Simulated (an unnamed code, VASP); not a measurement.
**Two plane-wave programs on CoH3**

File INCAR:

```
SYSTEM = CoH3
PREC = Accurate
ENCUT = 600
EDIFF = 1E-7
ISMEAR = 0
SIGMA = 0.1
LREAL = .FALSE.
LASPH = .TRUE.
NELM = 100
ALGO = Normal
ISIF = 3
LWAVE = .FALSE.
LCHARG = .FALSE.
GGA = PE
IBRION = 2
NSW = 100
EDIFFG = -0.01
```

Contents of KPOINTS:

```
Automatic mesh
0
G
  18 18 18
  0 0 0
```

File POSCAR:

```
CoH3
1.0
    2.6113350000      0.0000000000      0.0000000000
    0.0000000000      2.6113350000      0.0000000000
    0.0000000000      0.0000000000      2.6113350000
Co H
1 3
Direct
    0.0000000000      0.0000000000      0.0000000000
    0.0000000000      0.5000000000      0.5000000000
    0.5000000000      0.0000000000      0.5000000000
    0.5000000000      0.5000000000      0.0000000000
```

Input for the unnamed code:

```yaml
crystal:
  lattice:
    - [2.611335, 0.0, 0.0]
    - [0.0, 2.611335, 0.0]
    - [0.0, 0.0, 2.611335]
  atoms:
    - { symbol: Co, position: [0.0, 0.0, 0.0] }
    - { symbol: H, position: [0.0, 0.5, 0.5] }
    - { symbol: H, position: [0.5, 0.0, 0.5] }
    - { symbol: H, position: [0.5, 0.5, 0.0] }
basis:
  ecutwfc: 420
kpoints:
  mp_grid: { grid: [18, 18, 18] }
hamiltonian:
  xc: pbe
scf:
  occupations: { method: gaussian, width: 0.1 }
output:
  forces: true
  stress: true
  eigenvalues: true
relax:
  adjacent_minimum: "off"
  f_tol: 0.01
  max_steps: 80
  cell: { stress_tol: 0.05 }
```

Alike in both runs: task relaxation of cell and atoms; functional PBE; k mesh 18 × 18 × 18; occupations gaussian, width 0.1 eV; no spin polarisation.

```csv
,VASP,unnamed code
version,VASP 6.6.1,unnamed code
potentials or method,"VASP PAW PBE potentials, release 64 (Co, H)","scalar-relativistic, plane waves, PAW"
plane-wave cutoff (eV),600,420
valence electrons in the cell,12,20
```

The unnamed code gave:

| Quantity | Value |
| --- | --- |
| gap on the k mesh at the Fermi level, each at its own relaxed structure (eV) | none |
| relaxed volume (Å³/atom) | 4.46 |
| relaxed length of the cell vector where the two differ most in proportion (Å) | 2.613 |

**Question.** Estimate VASP's values.

**Answer.** gap on the k mesh at the Fermi level, each at its own relaxed structure (eV): none; relaxed volume (Å³/atom): 4.45; relaxed length of the cell vector where the two differ most in proportion (Å): 2.611.

A gap of «none» marks a metal or a gap that the smearing closes. VASP's potentials hold 12 valence electrons a cell and the unnamed code's 20, so a difference there can come from the potentials and not from the codes.

Noted on VASP's run: the relaxation stopped at its first step, so nothing moved.

How long it took:

|  | unnamed code | VASP |
| --- | --- | --- |
| wall time | 17 s | not given |
| run on | 1 thread | 1 core |
| processor | Arm Neoverse V1 | AMD EPYC 7R43 (Zen 3) |
| launch command | `dft run input.yaml --threads 1 --pin off --max-ram 2560MiB --backend cpu --events-out ev --progress --plain --runs-dir out` | `mpirun -np 1 vasp_std > vasp.out` |

Each time is that of a single run on a host shared with other jobs, which can slow it. The unnamed code's time covers its whole relaxation, of 4 steps. The unnamed code was a development build. These times show the scale of the cost.
